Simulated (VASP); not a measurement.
Wanted: the native input for a VASP 6.6.1 run.

```yaml
Task: single point
Functional: PBE
Potentials_or_basis: VASP PAW PBE potentials, release 64 (Si, B)
Cutoff: 520 eV
k_mesh: 6 × 6 × 6
Occupations: gaussian, width 0.1 eV
Spin: no spin polarisation
Dipole_correction: no
Further_INCAR_settings: LREAL = Auto; ALGO = Normal; EDIFF = 1e-06; NBANDS = 38
```

The structure of SiB2 lies in POSCAR:

```
SiB2
1.0
    3.1933834381      1.8437007876      4.5404393289
   -3.1933834381      1.8437007876      4.5404393289
    0.0000000000     -3.6874015752      4.5404393289
Si B
5 10
Direct
    0.7324683076      0.7324683076      0.7324683076
    0.3413984166      0.3413984166      0.3413984166
    0.7236435865      0.1862992365      0.7236435865
    0.7236435865      0.7236435865      0.1862992365
    0.1862992365      0.7236435865      0.7236435865
    0.8758670421      0.3327992186      0.8758670421
    0.3327992186      0.8758670421      0.8758670421
    0.8758670421      0.8758670421      0.3327992186
    0.1365937543      0.6610625289      0.1365937543
    0.1365937543      0.1365937543      0.6610625289
    0.6610625289      0.1365937543      0.1365937543
    0.4934548653      0.4934548653      0.4934548653
    0.1808424157      0.1808424157      0.9186238293
    0.9186238293      0.1808424157      0.1808424157
    0.1808424157      0.9186238293      0.1808424157
```

These files were run (other wordings do the same):

INCAR

```
SYSTEM = SiB2
ALGO     = Normal         ! electronic algorithm
EDIFF    = 1E-6           ! SCF threshold, eV
ENCUT    = 520            ! plane-wave cutoff, eV
GGA      = PE             ! functional
ISIF     = 2              ! what is computed and relaxed
ISMEAR   = 0              ! smearing method
LASPH    = .TRUE.         ! aspherical terms in the spheres
LCHARG   = .TRUE.         ! write CHGCAR
LELF     = .TRUE.         ! ELF
LREAL    = Auto         
LVHAR    = .TRUE.       
LWAVE    = .FALSE.        ! write WAVECAR
NBANDS   = 38             ! bands
NELM     = 100            ! most SCF steps
PREC     = Accurate       ! precision mode
SIGMA    = 0.1            ! smearing width, eV
```

KPOINTS

```
k-points
0
G
  6 6 6
  0 0 0
```

Potentials or basis: VASP PAW PBE potentials, release 64 (Si, B).

Run with:

```sh
$ cat potpaw_PBE.64/Si/POTCAR potpaw_PBE.64/B/POTCAR > POTCAR
$ mpirun -np 1 vasp_std > vasp.out
```

Results of the run:

```json
{
 "Pressure": "0.0 GPa",
 "Largest force": "0.019 eV/Å",
 "Band gap on the k mesh": "zero (bands 25 and 26 overlap by 1.83 eV)"
}
```

Run time: 2.7 min on 1 thread of Intel(R) Xeon(R) 6975P-C (Granite Rapids), with other jobs on the host, peak memory 0.35 GiB.
